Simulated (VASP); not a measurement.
Input of a VASP 6.6.1 run:

File INCAR:

```
SYSTEM = InSb
PREC     = Accurate       ! precision mode
ENCUT    = 500            ! plane-wave cutoff, eV
EDIFF    = 1E-6           ! SCF threshold, eV
ISMEAR   = -5             ! smearing method
SIGMA    = 0.1            ! smearing width, eV
LREAL    = .FALSE.        ! projectors in reciprocal space
LASPH    = .TRUE.         ! aspherical terms in the spheres
NELM     = 200            ! most SCF steps
ALGO     = Normal         ! electronic algorithm
ISIF     = 2              ! what is computed and relaxed
LWAVE    = .FALSE.        ! write WAVECAR
LCHARG   = .TRUE.         ! write CHGCAR
MAGMOM   = 0 0 0 0 0 0    ! initial moments
LORBIT   = 11             ! projections on sites
LSORBIT  = .TRUE.         ! spin-orbit coupling
GGA_COMPAT= .FALSE.      
LORBMOM  = .TRUE.       
GGA      = PE             ! functional
LVHAR    = .TRUE.       
NBANDS   = 30             ! bands
```

Contents of KPOINTS:

```
Automatic mesh
0
G
  8 6 8
  0 0 0
```

File POSCAR:

```
InSb
1.0
    2.9575249612      0.0000000000      0.0000000000
    0.0000000000      5.5027366311      0.0000000000
    0.0000000000      0.0000000000      3.0894502983
In Sb
1 1
Direct
    0.0000000000      0.0000000000      0.1250514137
    0.0000000000      0.5000000000      0.6249485863
```

Potentials or basis: VASP PAW PBE potentials, release 64 (In_d, Sb).

Command:

```sh
$ cat potpaw_PBE.64/In_d/POTCAR potpaw_PBE.64/Sb/POTCAR > POTCAR
$ mpirun -np 1 vasp_ncl > vasp.out
```

(1) Estimate the pressure.

(2) Predict the net moment.

Results:

(1) 7.8 GPa.

(2) 0.00 μB per cell.

Caveat: the cell stands under pressure.

The PBE single point with spin-orbit coupling behind this (2 atoms in its input) took 8.9 min of wall time on one MPI rank of Intel Xeon 8259CL. The host was shared with other jobs, which can slow a run.
